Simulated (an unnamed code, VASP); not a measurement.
## KI: VASP beside the unnamed code

```
CELL_PARAMETERS angstrom
0.00000 3.54244 3.54244
3.54244 0.00000 3.54244
3.54244 3.54244 0.00000
ATOMIC_POSITIONS crystal
K 0.00000 0.00000 0.00000
I 0.50000 0.50000 0.50000
```

Alike in both runs: task relaxation of cell and atoms; functional PBE; k mesh 6 × 6 × 6; occupations gaussian, width 0.02 eV; no spin polarisation.

```csv
,VASP,unnamed code
version,VASP 6.6.1,unnamed code
potentials or method,"VASP PAW PBE potentials, release 64 (K_sv, I)","scalar-relativistic, plane waves, PAW"
plane-wave cutoff (eV),500,420
valence electrons in the cell,16,26
```

|  | VASP | unnamed code | unnamed code less VASP |
| --- | --- | --- | --- |
| gap on the k mesh at the Fermi level, each at its own relaxed structure (eV) | 3.85 | 3.86 | +0.012 |
| relaxed volume (Å³/atom) | 46.41 | 46.23 | -0.179 |
| relaxed length of the cell vector where the two differ most in proportion (Å) | 5.082 | 5.076 | -0.0066 |

VASP's potentials hold 16 valence electrons a cell and the unnamed code's 26, so a difference there can come from the potentials and not from the codes.

Spin-orbit coupling is off throughout.

Cost of the runs:

- unnamed code: 4.1 s of wall time on 1 thread of an Intel Xeon 6975P-C (Granite Rapids), started by `dft run input.yaml --threads 1 --pin off --max-ram 2048MiB --backend cpu --events-out ev --progress --plain --runs-dir out`.

Each time is that of a single run on a host shared with other jobs, which can slow it. The unnamed code's time covers its whole relaxation, of 4 steps. The unnamed code was a development build. These times show the scale of the cost.
